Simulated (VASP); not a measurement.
A run of VASP 6.6.1:

The input POSCAR:

```
BiB2Sb
1.0
    1.8774949083      1.0839721908      6.1391472972
   -1.8774949083      1.0839721908      6.1391472972
    0.0000000000     -2.1679443815      6.1391472972
Sb Bi B
1 1 2
Direct
    0.0003353192      0.0003353192      0.0003353192
    0.4997085134      0.4997085134      0.4997085134
    0.6281073363      0.6281073363      0.6281073363
    0.1218488311      0.1218488311      0.1218488311
```

Contents of INCAR.step1:

```
SYSTEM = BiB2Sb
ALGO = Normal ; EDIFF = 1E-5
ENCUT = 550 ; GGA = PE
GGA_COMPAT = .False. ; ISMEAR = 0
LASPH = .True. ; LCHARG = .False.
LREAL = .False. ; LWAVE = .True.
NBANDS = 21 ; NELM = 120
PREC = Accurate ; SIGMA = 0.01
```

Contents of INCAR.step2:

```
SYSTEM = BiB2Sb
ALGO = Normal ; EDIFF = 1E-6
ENCUT = 550 ; GGA_COMPAT = .False.
ISIF = 2 ; ISMEAR = 0
ISTART = 1 ; LASPH = .True.
LCHARG = .False. ; LMIXTAU = .True.
LREAL = .False. ; LWAVE = .False.
METAGGA = R2SCAN ; NBANDS = 21
NELM = 120 ; PREC = Accurate
SIGMA = 0.01
```

KPOINTS

```
k-points
0
Gamma
  6 6 6
  0 0 0
```

Potentials or basis: VASP PAW PBE potentials, release 64 (Sb, Bi_d, B).

Launch:

```bash
$ cat potpaw_PBE.64/Sb/POTCAR potpaw_PBE.64/Bi_d/POTCAR potpaw_PBE.64/B/POTCAR > POTCAR
$ cp INCAR.step1 INCAR
$ mpirun -np 1 vasp_std > vasp.out
$ cp INCAR.step2 INCAR
$ mpirun -np 1 vasp_std > vasp.out
```

Hardware: 1 thread of Intel(R) Xeon(R) Processor (Emerald Rapids) (shared host).

**Question.** Estimate the wall time of this run.

**Answer.** Wall time 6.5 min on 1 thread of Intel(R) Xeon(R) Processor (Emerald Rapids), with other jobs on the host, peak memory 0.42 GiB. Counts: k points 32.
